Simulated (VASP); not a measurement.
# BaHfRe3B (P4mm) in VASP: further runs, part 2 of 2

VASP 6.6.1.

**5. Relaxation of cell and atoms, PBE**

The input, INCAR:

```
SYSTEM = BaHfRe3B
PREC = Accurate
ENCUT = 600
EDIFF = 1E-6
ISMEAR = 0
SIGMA = 0.1
LREAL = .FALSE.
LASPH = .TRUE.
NELM = 60
ALGO = Fast
ISIF = 3
LWAVE = .FALSE.
LCHARG = .FALSE.
GGA = PE
IBRION = 2
NSW = 100
EDIFFG = -0.01
```

The input, KPOINTS:

```
regular mesh
0
G
  8 8 6
  0 0 0
```

The input, POSCAR:

```
BaHfRe3B
1.0
    4.2408210934      0.0000000000      0.0000000000
    0.0000000000      4.2408210934      0.0000000000
    0.0000000000      0.0000000000      6.4459932236
Ba Hf Re B
1 1 3 1
Direct
    0.0000000000      0.0000000000      0.5390934828
    0.5000000000      0.5000000000      0.2723625178
    0.0000000000      0.5000000000      0.9852493223
    0.5000000000      0.0000000000      0.9852493223
    0.5000000000      0.5000000000      0.7588729056
    0.0000000000      0.0000000000      0.0695894693
```

Run with:

```bash
$ cat potpaw_PBE.64/Ba_sv/POTCAR potpaw_PBE.64/Hf_pv/POTCAR potpaw_PBE.64/Re/POTCAR potpaw_PBE.64/B/POTCAR > POTCAR
$ mpirun -np 1 vasp_std > vasp.out
```

It took 18 min on 1 thread of Intel Xeon 6975P-C (Granite Rapids), shared host; peak memory 0.48 GiB.

It converged, with:

```yaml
Free_energy: -53.9496 eV
Relaxed_volume: 19.49 Å³/atom
Relaxed_cell: a = 4.256 Å, b = 4.256 Å, c = 6.454 Å, α = 90.00°, β = 90.00°, γ = 90.00°
Space_group_after_relaxing_to_0.1_Å: P4mm (No. 99)
Energy_gained_by_relaxing: 1.7 meV/atom
Ionic_steps: 12
Pressure_after_relaxing: 0.0 GPa
Largest_force_after_relaxing: 0.007 eV/Å
Band_gap_on_the_k_mesh: zero (bands 22 and 23 overlap by 0.34 eV)
```

Forces on the atoms (eV/Å):
```
Ba   0.000  0.000 -0.002
Hf   0.000  0.000  0.007
Re   0.000  0.000 -0.002
Re   0.000  0.000 -0.002
Re   0.000  0.000 -0.001
B    0.000  0.000  0.000
```

The path:
| step | energy change (eV) | largest force (eV/Å) | pressure (GPa) | volume (Å³) |
| --- | --- | --- | --- | --- |
| 1 | 0.0000 | 0.4562 | 0.29 | 115.93 |
| 2 | -0.0084 | 0.0985 | 0.04 | 116.51 |
| 3 | -0.0088 | 0.1083 | 0.01 | 116.64 |
| 4 | -0.0100 | 0.0439 | 0.11 | 116.74 |
| 5 | -0.0101 | 0.0323 | 0.13 | 116.76 |
| 6 | -0.0101 | 0.0324 | 0.14 | 116.77 |
| 7 | -0.0100 | 0.0462 | -0.31 | 117.11 |
| 8 | -0.0102 | 0.0293 | -0.05 | 116.90 |
| 9 | -0.0103 | 0.0117 | -0.01 | 116.92 |
| 10 | -0.0103 | 0.0114 | 0.00 | 116.93 |
| 11 | -0.0103 | 0.0171 | -0.01 | 116.94 |
| 12 | -0.0103 | 0.0074 | -0.03 | 116.93 |

Final structure:
```
Ba Hf Re B
1.0
     4.25647    0.00000    0.00000
     0.00000    4.25647    0.00000
     0.00000    0.00000    6.45409
Ba Hf Re B
1 1 3 1
Direct
  0.00000 0.00000 0.53854
  0.50000 0.50000 0.27012
  0.00000 0.50000 0.98525
  0.50000 0.00000 0.98525
  0.50000 0.50000 0.76424
  0.00000 0.00000 0.06703
```

Levels at points of the mesh, in eV from the Fermi level:
| k point | band 20 | band 21 | band 22 | band 23 | band 24 | band 25 |
| --- | --- | --- | --- | --- | --- | --- |
| (0.00, 0.00, 0.00) | -0.67 | -0.67 | -0.34 | 0.50 | 0.91 | 0.91 |
| (0.50, 0.00, 0.00) | -2.14 | -0.48 | 0.05 | 0.16 | 0.66 | 1.19 |
| (0.50, 0.50, 0.00) | -0.43 | -0.13 | -0.13 | 0.25 | 0.72 | 0.99 |
| (0.00, 0.00, 0.50) | -0.62 | -0.31 | -0.31 | 0.32 | 0.66 | 0.66 |
| (0.50, 0.00, 0.50) | -1.72 | -1.06 | -0.85 | -0.03 | 0.89 | 0.96 |
| (0.50, 0.50, 0.50) | -0.42 | -0.03 | -0.03 | 0.24 | 0.37 | 1.16 |

Caveat: spin-orbit coupling is left out, which moves the levels of the heavy elements.

**6. Relaxation of cell and atoms, PBE**

This run uses another cell than the first one, of 19.41 Å³/atom.

The input, INCAR:

```
SYSTEM = BaHfRe3B
ALGO = Fast ; EDIFF = 1E-6
EDIFFG = -0.001 ; ENCUT = 600
GGA = PE ; IBRION = 2
ISIF = 3 ; ISMEAR = 0
LASPH = .TRUE. ; LCHARG = .FALSE.
LREAL = .FALSE. ; LWAVE = .FALSE.
NELM = 80 ; NSW = 80
PREC = Accurate ; SIGMA = 0.1
```

The input, KPOINTS:

```
k-points
0
G
  8 8 6
  0 0 0
```

The input, POSCAR:

```
BaHfRe3B
1.0
    4.2491719876      0.0000000000      0.0000000000
    0.0000000000      4.2491719876      0.0000000000
    0.0000000000      0.0000000000      6.4490039281
Ba Hf Re B
1 1 3 1
Direct
    0.0000000000      0.0000000000      0.5388488179
    0.5000000000      0.5000000000      0.2719588094
    0.0000000000      0.5000000000      0.9851902949
    0.5000000000      0.0000000000      0.9851902949
    0.5000000000      0.5000000000      0.7620877543
    0.0000000000      0.0000000000      0.0671410487
```

Potentials or basis: VASP PAW PBE potentials, release 64 (Ba_sv, Hf_pv, Re, B).

Run with:

```bash
$ cat potpaw_PBE.64/Ba_sv/POTCAR potpaw_PBE.64/Hf_pv/POTCAR potpaw_PBE.64/Re/POTCAR potpaw_PBE.64/B/POTCAR > POTCAR
$ mpirun -np 1 vasp_std > vasp.out
```

Run time: 35 min. Hardware: 1 thread of Intel Xeon 6975P-C (Granite Rapids), shared host; peak memory 0.49 GiB.

It converged, with:

- Free energy: -53.9497 eV
- Relaxed volume: 19.48 Å³/atom
- Relaxed cell: a = 4.257 Å, b = 4.257 Å, c = 6.449 Å, α = 90.00°, β = 90.00°, γ = 90.00°
- Space group after relaxing (to 0.1 Å): P4mm (No. 99)
- Energy gained by relaxing: 0.4 meV/atom
- Ionic steps: 50
- Pressure after relaxing: 0.0 GPa
- Band gap on the k mesh: zero (bands 22 and 23 overlap by 0.35 eV)

Step by step:
| step | energy change (eV) | largest force (eV/Å) | pressure (GPa) | volume (Å³) |
| --- | --- | --- | --- | --- |
| 1 | 0.0000 | 0.1796 | 0.25 | 116.44 |
| 3 | -0.0020 | 0.0827 | -0.32 | 116.96 |
| 5 | -0.0024 | 0.0295 | 0.07 | 116.80 |
| 7 | -0.0024 | 0.0304 | 0.04 | 116.81 |
| 9 | -0.0025 | 0.0113 | 0.03 | 116.85 |
| 11 | -0.0025 | 0.0069 | -0.04 | 116.93 |
| 13 | -0.0025 | 0.0114 | -0.01 | 116.88 |
| 15 | -0.0025 | 0.0094 | -0.01 | 116.90 |
| 17 | -0.0025 | 0.0113 | -0.02 | 116.90 |
| 19 | -0.0025 | 0.0033 | -0.02 | 116.90 |
| 21 | -0.0025 | 0.0148 | -0.03 | 116.88 |
| 23 | -0.0025 | 0.0051 | 0.05 | 116.87 |
| 25 | -0.0025 | 0.0039 | 0.03 | 116.88 |
| 27 | -0.0025 | 0.0040 | 0.02 | 116.88 |
| 29 | -0.0025 | 0.0080 | 0.02 | 116.89 |
| 31 | -0.0025 | 0.0047 | 0.00 | 116.90 |
| 33 | -0.0025 | 0.0081 | -0.01 | 116.90 |
| 35 | -0.0025 | 0.0059 | -0.01 | 116.90 |
| 37 | -0.0025 | 0.0029 | -0.02 | 116.90 |
| 39 | -0.0025 | 0.0032 | -0.01 | 116.88 |
| 41 | -0.0025 | 0.0032 | 0.01 | 116.87 |
| 43 | -0.0025 | 0.0020 | 0.01 | 116.87 |
| 45 | -0.0025 | 0.0057 | -0.03 | 116.91 |
| 47 | -0.0025 | 0.0004 | -0.01 | 116.89 |
| 49 | -0.0025 | 0.0018 | 0.00 | 116.89 |
| 50 | -0.0025 | 0.0008 | 0.00 | 116.89 |

Final structure:
```
Ba Hf Re B
1.0
     4.25745    0.00000    0.00000
     0.00000    4.25745    0.00000
     0.00000    0.00000    6.44854
Ba Hf Re B
1 1 3 1
Direct
  0.00000 0.00000 0.53833
  0.50000 0.50000 0.27047
  0.00000 0.50000 0.98533
  0.50000 0.00000 0.98533
  0.50000 0.50000 0.76423
  0.00000 0.00000 0.06673
```

Levels at points of the mesh, in eV from the Fermi level:
```
           k point  band 18  band 19  band 20  band 21  band 22  band 23  band 24  band 25  band 26
(0.00, 0.00, 0.00)    -1.54    -1.17    -0.67    -0.67    -0.33     0.50     0.91     0.91     1.51
(0.50, 0.00, 0.00)    -2.63    -2.43    -2.13    -0.48     0.05     0.17     0.66     1.19     1.34
(0.50, 0.50, 0.00)    -1.82    -0.56    -0.43    -0.13    -0.13     0.25     0.73     0.99     1.01
(0.00, 0.00, 0.50)    -2.13    -1.91    -0.62    -0.31    -0.31     0.32     0.66     0.66     1.22
(0.50, 0.00, 0.50)    -2.70    -2.15    -1.72    -1.05    -0.85    -0.03     0.89     0.96     1.65
(0.50, 0.50, 0.50)    -2.22    -1.51    -0.41    -0.03    -0.03     0.24     0.37     1.12     1.21
```

Caveat: spin-orbit coupling is left out, which moves the levels of the heavy elements.

**7. The runs side by side**

```csv
task,cell,k mesh,cutoff (eV),smearing,gap on the mesh (eV),pressure (GPa),relaxed volume (Å³/atom),largest force (eV/Å)
single point,"a = 4.241, b = 4.241, c = 6.446 Å, 6 atoms, atomic positions A",4 × 4 × 3,600,gaussian 0.2 eV,none,0.3,-,0.13
single point,"a = 4.249, b = 4.249, c = 6.449 Å, 6 atoms, atomic positions B",8 × 8 × 6,520,gaussian 0.1 eV,none,0.1,-,0.17
single point,"a = 4.250, b = 4.250, c = 6.444 Å, 6 atoms, atomic positions C",8 × 8 × 6,520,gaussian 0.1 eV,none,0.1,-,0.18
relaxation of cell and atoms,"relaxed from a = 4.241, b = 4.241, c = 6.446 Å, 6 atoms, atomic positions A",8 × 8 × 6,600,gaussian 0.1 eV,none,0.0,19.49,0.01
relaxation of cell and atoms,"relaxed from a = 4.249, b = 4.249, c = 6.449 Å, 6 atoms, atomic positions B",8 × 8 × 6,600,gaussian 0.1 eV,none,0.0,19.48,-
```

Alike in all rows: level PBE; potentials or basis VASP PAW PBE potentials, release 64 (Ba_sv, Hf_pv, Re, B); no spin polarisation.

Caveats: some runs use coarse meshes; spin-orbit coupling is left out, which moves the levels of the heavy elements.

Total energies depend on the potentials used, so only differences within one code and one set of settings carry meaning.
